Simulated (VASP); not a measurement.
AlP, 2 atoms in the cell. The structure is cubic, space group F-43m (No. 216). The conventional cell has a = 5.359 Å, b = 5.359 Å, c = 5.359 Å, α = 90.00°, β = 90.00°, γ = 90.00°. Within 3.1 Å of Al (site symmetry -43m) lie 4 P at 2.32 Å. P (site symmetry -43m) has 4 Al at 2.32 Å within 3.1 Å. 

| Property | Result |
| --- | --- |
| Program | VASP 6.6.1 |
| Task | electric field gradients |
| Functional | PBE |
| Potentials or basis | VASP PAW PBE potentials, release 64 (Al, P) |
| Cutoff | 400 eV |
| k mesh | 12 × 12 × 12 |
| Occupations | fermi-dirac, width 0.03 eV |
| Spin | no spin polarisation |
| Dipole correction | no |
| Further INCAR settings | ALGO = Normal; EDIFF = 1e-08; NBANDS = 11 |

Potentials or basis: VASP PAW PBE potentials, release 64 (Al, P).

Command:

```sh
$ cat potpaw_PBE.64/Al/POTCAR potpaw_PBE.64/P/POTCAR > POTCAR
$ mpirun -np 1 vasp_std > vasp.out
```

Hardware: 1 thread of Intel Xeon 8259CL, with other jobs on the host.

Task: Estimate the wall time of this run.

Result: Wall time 46 s on 1 thread of Intel Xeon 8259CL, with other jobs on the host, peak memory 0.16 GiB. Counts: scf iterations 15, k points 72.
